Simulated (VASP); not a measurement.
# B3C4 (I-4m2) in VASP: single point with PBE

Aim: the single point of B3C4 with PBE.

Program: VASP 6.6.1. These are calculated values, not measurements. Logs are shortened: lines on timing, memory, paths and dates and some standing lists are left out, and cuts for length are marked.

## 1. The cell of the first run

It takes space group I-4m2 (No. 119, tetragonal). The conventional cell has a = 5.269 Å, b = 5.269 Å, c = 3.463 Å, α = 90.00°, β = 90.00°, γ = 90.00°. B (site symmetry 2mm) has 4 C at 1.67 to 2.14 Å and 2 B at 1.73 Å within 2.2 Å. Within 2.4 Å of B (site symmetry -4m2) lie 8 C at 1.70 to 2.31 Å. Within 2.2 Å of C (site symmetry m) lie 3 C at 1.58 to 2.00 Å and 3 B at 1.67 to 2.14 Å.

The cell was generated, and may not be a known phase.

## 2. Single point, PBE

Input file INCAR:

```
SYSTEM = B3C4
PREC = Accurate
ENCUT = 600
EDIFF = 1E-6
ISMEAR = 0
SIGMA = 0.2
LREAL = .FALSE.
LASPH = .TRUE.
NELM = 120
ALGO = Normal
ISIF = 2
LWAVE = .FALSE.
LCHARG = .FALSE.
GGA = PE
NBANDS = 22
GGA_COMPAT = .FALSE.
```

Input file KPOINTS:

```
Automatic mesh
0
G
  5 5 5
  0 0 0
```

Input file POSCAR:

```
B3C4
1.0
   -2.6346035551      2.6346035551      1.7316091358
    2.6346035551     -2.6346035551      1.7316091358
    2.6346035551      2.6346035551     -1.7316091358
B C
3 4
Direct
    0.9996209002      0.4996209002      0.5000000000
    0.5003790998      0.0003790998      0.5000000000
    0.0000000000      0.0000000000      0.0000000000
    0.6019085666      0.4118096474      0.8099010809
    0.6019085666      0.7920074857      0.1900989191
    0.5881903526      0.3980914334      0.1900989191
    0.2079925143      0.3980914334      0.8099010809
```

Potentials or basis: VASP PAW PBE potentials, release 64 (B, C).

Started as:

```
cat potpaw_PBE.64/B/POTCAR potpaw_PBE.64/C/POTCAR > POTCAR
mpirun -np 1 vasp_std > vasp.out
```

OUTCAR:

```text
SYSTEM = B3C4
   PREC = Accurate
   ENCUT = 600
   EDIFF = 1E-6
   ISMEAR = 0
   LREAL = .FALSE.
   LASPH = .TRUE.
   NELM = 120
   ISIF = 2
   GGA = PE

 ion  position               nearest neighbor table
   1  1.000  0.500  0.500-   6 1.67   7 1.67   2 1.73   2 1.73
   2  0.500  0.000  0.500-   4 1.67   5 1.67   1 1.73   1 1.73
   3  0.000  0.000  0.000-   5 1.70   7 1.70   6 1.70   4 1.70
   4  0.602  0.412  0.810-   6 1.58   7 1.58   2 1.67   3 1.70   5 2.00
   5  0.602  0.792  0.190-   7 1.58   6 1.58   2 1.67   3 1.70   4 2.00
   6  0.588  0.398  0.190-   4 1.58   5 1.58   1 1.67   3 1.70   7 2.00
   7  0.208  0.398  0.810-   5 1.58   4 1.58   1 1.67   3 1.70   6 2.00

  LATTYP: Found a body centered tetragonal cell.
 ALAT       =     5.2692071102
 C/A-ratio  =     0.6572560537

  Lattice vectors:

 A1 = (  -2.6346035551,   2.6346035551,   1.7316091358)
 A2 = (   2.6346035551,  -2.6346035551,   1.7316091358)
 A3 = (   2.6346035551,   2.6346035551,  -1.7316091358)

Analysis of symmetry for initial positions (statically):
=====================================================================
 Subroutine PRICEL returns:
 Original cell was already a primitive cell.

 Routine SETGRP: Setting up the symmetry group for a
 body centered tetragonal supercell.

 Subroutine GETGRP returns: Found  8 space group operations
 (whereof  8 operations were pure point group operations)
 out of a pool of 16 trial point group operations.

The static configuration has the point symmetry D_2d.

Analysis of symmetry for dynamics (positions and initial velocities):
=====================================================================
 Subroutine PRICEL returns:
 Original cell was already a primitive cell.

 Routine SETGRP: Setting up the symmetry group for a
 body centered tetragonal supercell.

 Subroutine GETGRP returns: Found  8 space group operations
 (whereof  8 operations were pure point group operations)
 out of a pool of 16 trial point group operations.

The dynamic configuration has the point symmetry D_2d.

 Subroutine INISYM returns: Found  8 space group operations
 (whereof  8 operations are pure point group operations),
 and found     1 'primitive' translations

----------------------------------------------------------------------------------------

                                     Primitive cell

  volume of cell :      48.0773

  direct lattice vectors                    reciprocal lattice vectors
    -2.634603555  2.634603555  1.731609136     0.000000000  0.189781874  0.288748765
     2.634603555 -2.634603555  1.731609136     0.189781874  0.000000000  0.288748765
     2.634603555  2.634603555 -1.731609136     0.189781874  0.189781874  0.000000000

  length of vectors
     4.108618014  4.108618014  4.108618014     0.345532935  0.345532935  0.268392100

  position of ions in fractional coordinates (direct lattice)
     0.999620900  0.499620900  0.500000000
     0.500379100  0.000379100  0.500000000
     0.000000000  0.000000000  0.000000000
     0.601908567  0.411809647  0.809901081
     0.601908567  0.792007486  0.190098919
     0.588190353  0.398091433  0.190098919
     0.207992514  0.398091433  0.809901081

  ion indices of the primitive-cell ions
   primitive index   ion index
                 1           1
                 2           2
                 3           3
                 4           4
                 5           5
                 6           6
                 7           7

----------------------------------------------------------------------------------------

 KPOINTS: Automatic mesh

Automatic generation of k-mesh.
 Grid dimensions read from file:
 generate k-points for:    5    5    5

 Generating k-lattice:

  Cartesian coordinates                     Fractional coordinates (reciprocal lattice)
     0.000000000  0.037956375  0.057749753     0.200000000 -0.000000000  0.000000000
     0.037956375  0.000000000  0.057749753    -0.000000000  0.200000000  0.000000000
     0.037956375  0.037956375  0.000000000     0.000000000  0.000000000  0.200000000

  Length of vectors
     0.069106587  0.069106587  0.053678420

  Shift w.r.t. Gamma in fractional coordinates (k-lattice)
     0.000000000  0.000000000  0.000000000

 Subroutine IBZKPT returns following result:
 ===========================================

 Found     18 irreducible k-points:

 Following reciprocal coordinates:
            Coordinates               Weight
  0.000000  0.000000  0.000000      1.000000
  0.200000  0.000000 -0.000000      8.000000
  0.400000  0.000000  0.000000      8.000000
  0.200000  0.200000  0.000000      8.000000
  0.400000  0.200000  0.000000     16.000000
 -0.400000  0.200000  0.000000     16.000000
[... 10 lines left out ...]
 -0.400000  0.400000  0.400000      4.000000
 -0.400000 -0.400000  0.400000      2.000000
   k-points           NKPTS =     18   k-points in BZ     NKDIM =     18   number of bands    NBANDS=     22
   number of dos      NEDOS =    301   number of ions     NIONS =      7
   total plane-waves  NPLWV =  46656
   dimension x,y,z NGX =    36 NGY =   36 NGZ =   36
   dimension x,y,z NGXF=    72 NGYF=   72 NGZF=   72
   ions per type =               3   4
   NGX,Y,Z   is equivalent  to a cutoff of  14.57, 14.57, 14.57 a.u.
   NGXF,Y,Z  is equivalent  to a cutoff of  29.13, 29.13, 29.13 a.u.
 SYSTEM =  B3C4
   PREC   = accura    normal or accurate (medium, high low for compatibility)
   ISTART =      0    job   : 0-new  1-cont  2-samecut
   ICHARG =      2    charge: 1-file 2-atom 10-const
   ISPIN  =      1    spin polarized calculation?
   LNONCOLLINEAR =      F non collinear calculations
   LSORBIT =      F    spin-orbit coupling
   LASPH  =      T    aspherical Exc in radial PAW
   ENCUT  =  600.0 eV  44.10 Ry    6.64 a.u.   8.21  8.21  8.21*2*pi/ulx,y,z
   NELM   =    120;   NELMIN=  2; NELMDL= -5     # of ELM steps
   EDIFF  = 0.1E-05   stopping-criterion for ELM
   LREAL  =      F    real-space projection
   EDIFFG = 0.1E-04   stopping-criterion for IOM
   NSW    =      0    number of steps for IOM
   IBRION =     -1    ionic relax: 0-MD 1-quasi-New 2-CG
   NFREE  =      0    steps in history (QN), initial steepest desc. (CG)
   ISIF   =      2    stress and relaxation
   ISYM   =      2    0-nonsym 1-usesym 2-fastsym
   POTIM  = 0.5000    time-step for ionic-motion
   TEBEG  =    0.0;   TEEND  =   0.0 temperature during run
   PSTRESS=    0.0 pullay stress
   NELECT =      25.0000    total number of electrons
   NUPDOWN=      -1.0000    fix difference up-down
   EMIN   =  10.00;   EMAX   =-10.00  energy-range for DOS
   EFERMI =   0.00;   METHOD = LEGACY
   ISMEAR =     0;   SIGMA  =   0.20  broadening in eV -4-tet -1-fermi 0-gaus
   EFERMI_NEDOS =   21; number of points for ismear=-14 and -15
   IALGO  =     38    algorithm
   IMIX   =      4    mixing-type and parameters
     AMIX     =   0.40;   BMIX     =  1.00
     AMIX_MAG =   1.60;   BMIX_MAG =  1.00
  volume/ion in A,a.u.               =       6.87        46.35
  Fermi-wavevector in a.u.,A,eV,Ry     =   1.316461  2.487751 23.579847  1.733070
  Thomas-Fermi vector in A             =   2.446571
   LORBIT       =      0    0 simple, 1 ext, 2 COOP (PROOUT), +10 PAW based schemes
   GGA     = PE    functional components
   LHFCALC =     F    Hartree Fock is set to
   AEXX    =    0.0000 exact exchange contribution
   IVDW    =     0    specifies the selected vdW correction
   LEPSILON=     F    determine dielectric tensor
   LRPA    =     F    only Hartree local field effects (RPA)
 non-spin polarized calculation
 Gauss-broadening in eV      SIGMA  =   0.20
  energy-cutoff  :      600.00
  volume of cell :       48.08
 maximum number of plane-waves:      1624
 NGX is ok and might be reduce to    36

 number of electron      25.0000000 magnetization

 Free energy of the ion-electron system (eV)
  ---------------------------------------------------
  ext. energy  EPLUGINS =         0.00000000
  ---------------------------------------------------
  free energy    TOTEN  =       -49.08088564 eV

  energy without entropy =      -49.06358458  energy(sigma->0) =      -49.07223511

 E-fermi :   6.8152     XC(G=0): -12.1390

 val. band max:        6.7390829558   @ k =   0.2000   0.2000   0.0000
 cond. band min:       7.0940851658   @ k =   0.4000   0.4000   0.0000
 fundamental gap:      0.3550022100
 Fermi energy:         6.8151663298

 k-point     1 :       0.0000    0.0000    0.0000
  band No.  band energies     occupation
      1     -12.2821      2.00000
      2      -5.4053      2.00000
      3      -3.8041      2.00000
      4      -3.8041      2.00000
      5      -0.7758      2.00000
      6       1.0173      2.00000
[... 14 lines left out ...]
     21      17.9918      0.00000
     22      18.6688      0.00000

 k-point     2 :       0.2000    0.0000   -0.0000
  band No.  band energies     occupation
      1     -11.9441      2.00000
      2      -6.0079      2.00000
      3      -3.9522      2.00000
      4      -2.9696      2.00000
      5      -1.9272      2.00000
      6      -0.2671      2.00000
[... 14 lines left out ...]
     21      17.1988      0.00000
     22      17.9769      0.00000

 k-point     3 :       0.4000    0.0000    0.0000
  band No.  band energies     occupation
      1     -11.2491      2.00000
      2      -6.6201      2.00000
      3      -4.0776      2.00000
      4      -3.7030      2.00000
      5      -2.8088      2.00000
      6      -0.5333      2.00000
[... 14 lines left out ...]
     21      17.0066      0.00000
     22      17.6688      0.00000

 k-point     4 :       0.2000    0.2000    0.0000
  band No.  band energies     occupation
      1     -11.3449      2.00000
      2      -6.3853      2.00000
      3      -4.2538      2.00000
      4      -3.3909      2.00000
      5      -2.3683      2.00000
      6      -1.6494      2.00000
[... 14 lines left out ...]
     21      17.0565      0.00000
     22      17.6421      0.00000

 k-point     5 :       0.4000    0.2000    0.0000
  band No.  band energies     occupation
      1     -11.0831      2.00000
      2      -6.8258      2.00000
      3      -4.9380      2.00000
      4      -3.3586      2.00000
      5      -2.5081      2.00000
      6      -1.1285      2.00000
[... 14 lines left out ...]
     21      17.1271      0.00000
     22      17.9300      0.00000

 k-point     6 :      -0.4000    0.2000    0.0000
  band No.  band energies     occupation
      1     -11.6093      2.00000
      2      -7.1056      2.00000
      3      -3.9686      2.00000
      4      -2.5815      2.00000
      5      -1.8441      2.00000
      6      -0.5263      2.00000
[... 14 lines left out ...]
     21      16.2073      0.00000
     22      17.3224      0.00000

 k-point     7 :      -0.2000    0.2000    0.0000
  band No.  band energies     occupation
      1     -12.0724      2.00000
      2      -6.5994      2.00000
      3      -3.5437      2.00000
      4      -2.9258      2.00000
      5      -0.9687      2.00000
      6       0.8559      2.00000
[... 174 lines left out ...]
      6       0.0494      2.00000
[... 14 lines left out ...]
     21      16.3716      0.00000
     22      17.2095      0.00000

 k-point    15 :      -0.2000   -0.4000    0.2000
  band No.  band energies     occupation
      1     -11.0171      2.00000
      2      -6.4037      2.00000
      3      -4.6204      2.00000
      4      -4.6129      2.00000
      5      -3.1115      2.00000
      6      -1.1052      2.00000
[... 14 lines left out ...]
     21      17.2920      0.00000
     22      17.7457      0.00000

 k-point    16 :      -0.2000   -0.2000    0.2000
  band No.  band energies     occupation
      1     -11.4651      2.00000
      2      -5.8362      2.00000
      3      -3.8293      2.00000
      4      -3.8293      2.00000
      5      -2.9062      2.00000
      6      -1.2737      2.00000
[... 14 lines left out ...]
     21      16.6462      0.00000
     22      18.4462      0.00000

 k-point    17 :      -0.4000    0.4000    0.4000
  band No.  band energies     occupation
      1     -11.1535      2.00000
      2      -7.0133      2.00000
      3      -5.7865      2.00000
      4      -4.8004      2.00000
      5      -1.6230      2.00000
      6       1.3381      2.00000
[... 14 lines left out ...]
     21      16.1117      0.00000
     22      16.7676      0.00000

 k-point    18 :      -0.4000   -0.4000    0.4000
  band No.  band energies     occupation
      1     -10.9681      2.00000
      2      -6.2293      2.00000
      3      -5.5972      2.00000
      4      -5.5972      2.00000
      5      -3.1837      2.00000
      6       1.0642      2.00000
[... 14 lines left out ...]
     21      17.0514      0.00000
     22      17.3957      0.00000

------------------------ aborting loop because EDIFF is reached ----------------------------------------

  FORCE on cell =-STRESS in cart. coord.  units (eV):
  Direction    XX          YY          ZZ          XY          YZ          ZX
  --------------------------------------------------------------------------------------
  -------------------------------------------------------------------------------------
  Total       -0.1346109     -0.1346109     -0.1074650      0.0000000      0.0000000     -0.0000000
  in kB       -4.4859088     -4.4859088     -3.5812708      0.0000000      0.0000000     -0.0000000
  external PRESSURE =      -4.1843628 kB  Pullay stress =       0.0000000 kB

 VOLUME and BASIS-vectors are now :
 -----------------------------------------------------------------------------
  energy-cutoff  :      600.00
  volume of cell :       48.08
      direct lattice vectors                 reciprocal lattice vectors
    -2.634603555  2.634603555  1.731609136     0.000000000  0.189781874  0.288748765
     2.634603555 -2.634603555  1.731609136     0.189781874  0.000000000  0.288748765
     2.634603555  2.634603555 -1.731609136     0.189781874  0.189781874  0.000000000

 POSITION                                       TOTAL-FORCE (eV/Angst)
 -----------------------------------------------------------------------------------
      0.00000      2.63460      1.73030         0.000000     -0.000000     -0.044633
      0.00000      2.63460      0.00131         0.000000     -0.000000      0.044633
      0.00000      0.00000      0.00000         0.000000     -0.000000     -0.000000
      1.63293      2.63460      0.35293         0.024308      0.000000      0.048004
      1.00167      0.00000      2.08454        -0.024308      0.000000      0.048004
     -0.00000      1.00167      1.37868        -0.000000     -0.024308     -0.048004
      2.63460      1.63293     -0.35293         0.000000      0.024308     -0.048004
 -----------------------------------------------------------------------------------
    total drift:                                0.000000     -0.000000      0.000000

  FREE ENERGIE OF THE ION-ELECTRON SYSTEM (eV)
  ---------------------------------------------------
  free  energy   TOTEN  =       -49.0808856391 eV

  energy  without entropy=      -49.0635845822  energy(sigma->0) =      -49.07223511
```

Run time: 27 s. Hardware: 1 thread of Intel Xeon 8481C, shared host; peak memory 0.19 GiB.

Results:

```yaml
Free_energy: -49.0809 eV
Pressure: -0.4 GPa
Largest_force: 0.054 eV/Å
Band_gap_on_the_k_mesh: zero (an odd number of electrons rules out a gap without spin polarisation)
```

Forces in eV/Å, atoms in the order of the input:
```
B    0.000  0.000 -0.045
B    0.000  0.000  0.045
B    0.000  0.000  0.000
C    0.024  0.000  0.048
C   -0.024  0.000  0.048
C    0.000 -0.024 -0.048
C    0.000  0.024 -0.048
```

Stress tensor (GPa, compression positive):
```
-0.45  0.00  0.00
 0.00 -0.45  0.00
 0.00  0.00 -0.36
```

Levels at points of the mesh, in eV from the Fermi level:
```
           k point  band 11  band 12  band 13  band 14  band 15  band 16
(0.00, 0.00, 0.00)    -3.17    -2.05    -2.05     2.47     2.47     4.06
```

Caveat: the k points lie up to 0.43 Å⁻¹ apart, too coarse for converged energies and pressures of a metal; an odd number of electrons without spin polarisation forces a metal; a magnetic or distorted state may lie lower.

The gap in the log of VASP goes by the Fermi energy; the results here count the filled bands.